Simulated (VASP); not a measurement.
# LiTlS2 (R3m) in VASP: further runs, part 2 of 2

VASP 6.6.1. Earlier steps stand in the parts before.

**4. Single point, PBE (strain -4.9%)**

INCAR

```
SYSTEM = LiTlS2
ALGO = Normal
EDIFF = 1E-7
ENCUT = 520
GGA = PE
ISIF = 2
ISMEAR = -1
LASPH = .True.
LCHARG = .False.
LREAL = .False.
LWAVE = .False.
NBANDS = 22
NELM = 100
PREC = Accurate
SIGMA = 0.02
```

KPOINTS

```
k-points
0
Gamma
  8 8 8
  0 0 0
```

POSCAR

```
LiTlS2
1.0
    1.9318696575      1.1153654667      6.3609136369
   -1.9318696575      1.1153654667      6.3609136369
    0.0000000000     -2.2307309337      6.3609136368
Li Tl S
1 1 2
Direct
    1.0098971633      0.0098971633      0.0098971633
    0.4888361869      0.4888361869      0.4888361869
    0.3643831883      0.3643831883      0.3643831883
    0.8868834615      0.8868834615      0.8868834615
```

Potentials or basis: VASP PAW PBE potentials, release 64 (Li_sv, Tl_d, S).

Launch:

```sh
cat potpaw_PBE.64/Li_sv/POTCAR potpaw_PBE.64/Tl_d/POTCAR potpaw_PBE.64/S/POTCAR > POTCAR
mpirun -np 1 vasp_std > vasp.out
```

OUTCAR:

```text
SYSTEM = LiTlS2
   EDIFF = 1E-7
   ENCUT = 520
   GGA = PE
   ISIF = 2
   ISMEAR = -1
   LASPH = .True.
   LREAL = .False.
   NELM = 100
   PREC = Accurate

 ion  position               nearest neighbor table
   1  0.010  0.010  0.010-   3 2.27   3 2.27   3 2.27   4 2.35
   2  0.489  0.489  0.489-   3 2.37   4 2.55   4 2.55   4 2.55
   3  0.364  0.364  0.364-   1 2.27   1 2.27   1 2.27   2 2.37
   4  0.887  0.887  0.887-   1 2.35   2 2.55   2 2.55   2 2.55

  LATTYP: Found a trigonal (rhomboedric) cell.
 ALAT       =     6.7407256875
 COS(alpha) =     0.8357246767

  Lattice vectors:

 A1 = (   1.9318696575,   1.1153654667,   6.3609136369)
 A2 = (  -1.9318696575,   1.1153654667,   6.3609136369)
 A3 = (   0.0000000000,  -2.2307309337,   6.3609136368)

Analysis of symmetry for initial positions (statically):
=====================================================================
 Subroutine PRICEL returns:
 Original cell was already a primitive cell.

 Routine SETGRP: Setting up the symmetry group for a
 trigonal (rhombohedral) supercell.

 Subroutine GETGRP returns: Found  6 space group operations
 (whereof  6 operations were pure point group operations)
 out of a pool of 12 trial point group operations.

The static configuration has the point symmetry C_3v.

Analysis of symmetry for dynamics (positions and initial velocities):
=====================================================================
 Subroutine PRICEL returns:
 Original cell was already a primitive cell.

 Routine SETGRP: Setting up the symmetry group for a
 trigonal (rhombohedral) supercell.

 Subroutine GETGRP returns: Found  6 space group operations
 (whereof  6 operations were pure point group operations)
 out of a pool of 12 trial point group operations.

The dynamic configuration has the point symmetry C_3v.

 Subroutine INISYM returns: Found  6 space group operations
 (whereof  6 operations are pure point group operations),
 and found     1 'primitive' translations

----------------------------------------------------------------------------------------

                                     Primitive cell

  volume of cell :      82.2367

  direct lattice vectors                    reciprocal lattice vectors
     1.931869658  1.115365467  6.360913637     0.258816633  0.149427853  0.052403374
    -1.931869658  1.115365467  6.360913637    -0.258816633  0.149427853  0.052403374
     0.000000000 -2.230730934  6.360913637     0.000000000 -0.298855705  0.052403374

  length of vectors
     6.740725687  6.740725687  6.740725687     0.303415303  0.303415303  0.303415303

  position of ions in fractional coordinates (direct lattice)
     0.009897163  0.009897163  0.009897163
     0.488836187  0.488836187  0.488836187
     0.364383188  0.364383188  0.364383188
     0.886883461  0.886883461  0.886883461

  ion indices of the primitive-cell ions
   primitive index   ion index
                 1           1
                 2           2
                 3           3
                 4           4

----------------------------------------------------------------------------------------

 KPOINTS: k-points

Automatic generation of k-mesh.
 Grid dimensions read from file:
 generate k-points for:    8    8    8

 Generating k-lattice:

  Cartesian coordinates                     Fractional coordinates (reciprocal lattice)
     0.032352079  0.018678482  0.006550422     0.125000000  0.000000000  0.000000000
    -0.032352079  0.018678482  0.006550422     0.000000000  0.125000000  0.000000000
     0.000000000 -0.037356963  0.006550422     0.000000000  0.000000000  0.125000000

  Length of vectors
     0.037926913  0.037926913  0.037926913

  Shift w.r.t. Gamma in fractional coordinates (k-lattice)
     0.000000000  0.000000000  0.000000000

 Subroutine IBZKPT returns following result:
 ===========================================

 Found     65 irreducible k-points:

 Following reciprocal coordinates:
            Coordinates               Weight
  0.000000  0.000000  0.000000      1.000000
  0.125000  0.000000  0.000000      6.000000
  0.250000  0.000000  0.000000      6.000000
  0.375000  0.000000 -0.000000      6.000000
  0.500000  0.000000  0.000000      3.000000
  0.125000  0.125000  0.000000      6.000000
[... 16 lines left out ...]
  0.250000  0.125000  0.125000      6.000000
  0.375000  0.125000  0.125000      6.000000
 [... further k-points ...]
   k-points           NKPTS =     65   k-points in BZ     NKDIM =     65   number of bands    NBANDS=     22
   number of dos      NEDOS =    301   number of ions     NIONS =      4
   total plane-waves  NPLWV = 125000
   dimension x,y,z NGX =    50 NGY =   50 NGZ =   50
   dimension x,y,z NGXF=   100 NGYF=  100 NGZF=  100
   ions per type =               1   1   2
   NGX,Y,Z   is equivalent  to a cutoff of  12.33, 12.33, 12.33 a.u.
   NGXF,Y,Z  is equivalent  to a cutoff of  24.66, 24.66, 24.66 a.u.
 SYSTEM =  LiTlS2
   PREC   = accura    normal or accurate (medium, high low for compatibility)
   ISTART =      0    job   : 0-new  1-cont  2-samecut
   ICHARG =      2    charge: 1-file 2-atom 10-const
   ISPIN  =      1    spin polarized calculation?
   LNONCOLLINEAR =      F non collinear calculations
   LSORBIT =      F    spin-orbit coupling
   LASPH  =      T    aspherical Exc in radial PAW
   ENCUT  =  520.0 eV  38.22 Ry    6.18 a.u.  12.53 12.53 12.53*2*pi/ulx,y,z
   NELM   =    100;   NELMIN=  2; NELMDL= -5     # of ELM steps
   EDIFF  = 0.1E-06   stopping-criterion for ELM
   LREAL  =      F    real-space projection
   EDIFFG = 0.1E-05   stopping-criterion for IOM
   NSW    =      0    number of steps for IOM
   IBRION =     -1    ionic relax: 0-MD 1-quasi-New 2-CG
   NFREE  =      0    steps in history (QN), initial steepest desc. (CG)
   ISIF   =      2    stress and relaxation
   ISYM   =      2    0-nonsym 1-usesym 2-fastsym
   POTIM  = 0.5000    time-step for ionic-motion
   TEBEG  =    0.0;   TEEND  =   0.0 temperature during run
   PSTRESS=    0.0 pullay stress
   NELECT =      28.0000    total number of electrons
   NUPDOWN=      -1.0000    fix difference up-down
   EMIN   =  10.00;   EMAX   =-10.00  energy-range for DOS
   EFERMI =   0.00;   METHOD = LEGACY
   ISMEAR =    -1;   SIGMA  =   0.02  broadening in eV -4-tet -1-fermi 0-gaus
   EFERMI_NEDOS =   21; number of points for ismear=-14 and -15
   IALGO  =     38    algorithm
   IMIX   =      4    mixing-type and parameters
     AMIX     =   0.40;   BMIX     =  1.00
     AMIX_MAG =   1.60;   BMIX_MAG =  1.00
  volume/ion in A,a.u.               =      20.56       138.74
  Fermi-wavevector in a.u.,A,eV,Ry     =   1.143156  2.160252 17.780177  1.306806
  Thomas-Fermi vector in A             =   2.279852
   LORBIT       =      0    0 simple, 1 ext, 2 COOP (PROOUT), +10 PAW based schemes
   GGA     = PE    functional components
   LHFCALC =     F    Hartree Fock is set to
   AEXX    =    0.0000 exact exchange contribution
   IVDW    =     0    specifies the selected vdW correction
   LEPSILON=     F    determine dielectric tensor
   LRPA    =     F    only Hartree local field effects (RPA)
 non-spin polarized calculation
  energy-cutoff  :      520.00
  volume of cell :       82.24
 maximum number of plane-waves:      2235
   NGX = 25   NGY = 25   NGZ = 25

 number of electron      28.0000003 magnetization

 Free energy of the ion-electron system (eV)
  ---------------------------------------------------
  ext. energy  EPLUGINS =         0.00000000
  ---------------------------------------------------
  free energy    TOTEN  =       -14.30845844 eV

  energy without entropy =      -14.30845841  energy(sigma->0) =      -14.30845843

 E-fermi :   4.0473     XC(G=0):  -9.2768

 val. band max:        3.8069899745   @ k =   0.0000   0.0000   0.0000
 cond. band min:       4.2657897481   @ k =   0.0000   0.0000   0.0000
 fundamental gap:      0.4587997736
 Fermi energy:         4.0473235172

 k-point     1 :       0.0000    0.0000    0.0000
  band No.  band energies     occupation
      1     -39.8522      2.00000
      2      -9.6797      2.00000
      3      -8.6069      2.00000
      4      -7.5166      2.00000
      5      -7.5166      2.00000
      6      -7.2341      2.00000
[... 14 lines left out ...]
     21      11.6928      0.00000
     22      13.1373      0.00000
[... 552 lines left out ...]
  band No.  band energies     occupation
      1     -39.8515      2.00000
      2      -9.4983      2.00000
      3      -8.5442      2.00000
      4      -7.4428      2.00000
      5      -7.3588      2.00000
      6      -7.2045      2.00000
[... 14 lines left out ...]
     21      12.6216      0.00000
     22      13.0790      0.00000

 [... further k-points ...]
[... 5 lines left out ...]
  --------------------------------------------------------------------------------------
  -------------------------------------------------------------------------------------
  Total        4.4931784      4.4931784      4.1770622     -0.0000000      0.0000000      0.0000000
  in kB       87.5383741     87.5383741     81.3796397     -0.0000000      0.0000000      0.0000000
  external PRESSURE =      85.4854626 kB  Pullay stress =       0.0000000 kB

 VOLUME and BASIS-vectors are now :
 -----------------------------------------------------------------------------
  energy-cutoff  :      520.00
  volume of cell :       82.24
      direct lattice vectors                 reciprocal lattice vectors
     1.931869658  1.115365467  6.360913637     0.258816633  0.149427853  0.052403374
    -1.931869658  1.115365467  6.360913637    -0.258816633  0.149427853  0.052403374
     0.000000000 -2.230730934  6.360913637     0.000000000 -0.298855705  0.052403374

 POSITION                                       TOTAL-FORCE (eV/Angst)
 -----------------------------------------------------------------------------------
      0.00000     -0.00000      0.18887         0.000000     -0.000000      0.026385
      0.00000     -0.00000      9.32833         0.000000      0.000000     -0.000698
      0.00000     -0.00000      6.95343         0.000000      0.000000     -0.205204
      0.00000     -0.00000     16.92417         0.000000     -0.000000      0.179516
 -----------------------------------------------------------------------------------
    total drift:                                0.000000     -0.000000      0.000491

  FREE ENERGIE OF THE ION-ELECTRON SYSTEM (eV)
  ---------------------------------------------------
  free  energy   TOTEN  =       -14.3084584449 eV

  energy  without entropy=      -14.3084584088  energy(sigma->0) =      -14.30845843
```

OSZICAR:

```text
N       E                     dE             d eps       ncg     rms          rms(c)
DAV:   1     0.146210018200E+03    0.14621E+03   -0.12839E+04  2860   0.117E+03
DAV:   2    -0.631872663491E+01   -0.15253E+03   -0.14679E+03  3476   0.248E+02
DAV:   3    -0.153883127726E+02   -0.90696E+01   -0.90143E+01  4668   0.516E+01
DAV:   4    -0.157775061509E+02   -0.38919E+00   -0.38756E+00  4136   0.898E+00
DAV:   5    -0.157834289328E+02   -0.59228E-02   -0.59225E-02  4038   0.122E+00    0.122E+01
DAV:   6    -0.144644662674E+02    0.13190E+01   -0.30285E+00  3304   0.118E+01    0.942E+00
DAV:   7    -0.143221456781E+02    0.14232E+00   -0.10837E+00  3634   0.636E+00    0.396E+00
DAV:   8    -0.143082065415E+02    0.13939E-01   -0.16899E-01  3504   0.288E+00    0.866E-01
DAV:   9    -0.143081868408E+02    0.19701E-04   -0.15782E-02  3972   0.754E-01    0.305E-01
DAV:  10    -0.143082218902E+02   -0.35049E-04   -0.24144E-03  3812   0.360E-01    0.154E-01
DAV:  11    -0.143084301600E+02   -0.20827E-03   -0.82675E-04  3510   0.168E-01    0.553E-02
DAV:  12    -0.143084453647E+02   -0.15205E-04   -0.10964E-04  3984   0.595E-02    0.269E-02
DAV:  13    -0.143084580250E+02   -0.12660E-04   -0.28781E-05  3378   0.304E-02    0.817E-03
DAV:  14    -0.143084583889E+02   -0.36386E-06   -0.17437E-06  3778   0.784E-03    0.578E-03
DAV:  15    -0.143084584449E+02   -0.56024E-07   -0.56456E-07  3352   0.379E-03
   1 F= -.14308458E+02 E0= -.14308458E+02  d E =-.361569E-07
```

stdout:

```text
POSCAR found type information on POSCAR LiTlS
 POSCAR found :  3 types and       4 ions
 scaLAPACK will be used
 LDA part: xc-table for (Slater+PW92), standard interpolation
 POSCAR, INCAR and KPOINTS ok, starting setup
 FFT: planning ... GRIDC
 FFT: planning ... GRID_SOFT
 FFT: planning ... GRID
 WAVECAR not read
 entering main loop
```

Run time: 3.2 min. Hardware: 1 thread of Intel Xeon Platinum 8488C (Sapphire Rapids), shared host; peak memory 0.41 GiB.

What came out:

| Quantity | Value |
| --- | --- |
| Free energy | -14.3085 eV |
| Largest force | 0.205 eV/Å |
| Band gap on the k mesh | 0.46 eV, direct |

Forces in eV/Å, atoms in the order of the input:
```
Li   0.000  0.000  0.026
Tl   0.000  0.000 -0.001
S    0.000  0.000 -0.205
S    0.000  0.000  0.180
```

Caveat: the cell differs from its parent crystal (strain -4.9%); the cutoff is under 1.25 times the usual one of these potentials, so pressure, stress and relaxed cells hold a basis-set (Pulay) error; spin-orbit coupling is left out, which moves the levels of the heavy elements.

**5. The runs side by side**

```tsv
level	cell	smearing	gap on the mesh (eV)	largest force (eV/Å)
r2SCAN	a = 6.741 Å, angles 33.3°, 4 atoms	gaussian 0.01 eV	0.78	0.04
PBE	a = 7.062 Å, angles 32.3°, 4 atoms	fermi-dirac 0.02 eV	0.29	0.19
PBE	a = 6.741 Å, angles 33.3°, 4 atoms	fermi-dirac 0.02 eV	0.46	0.21
```

Alike in all rows: task single point; potentials or basis VASP PAW PBE potentials, release 64 (Li_sv, Tl_d, S); no spin polarisation; k mesh 8 × 8 × 8; cutoff (eV) 520.

Caveats: the cutoff is under 1.25 times the usual one of these potentials, so pressure, stress and relaxed cells hold a basis-set (Pulay) error; spin-orbit coupling is left out, which moves the levels of the heavy elements; the PAW data sets were made with another functional, which shifts forces and pressure a little (some runs).

Absolute energies hang on the potentials; compare differences alone.
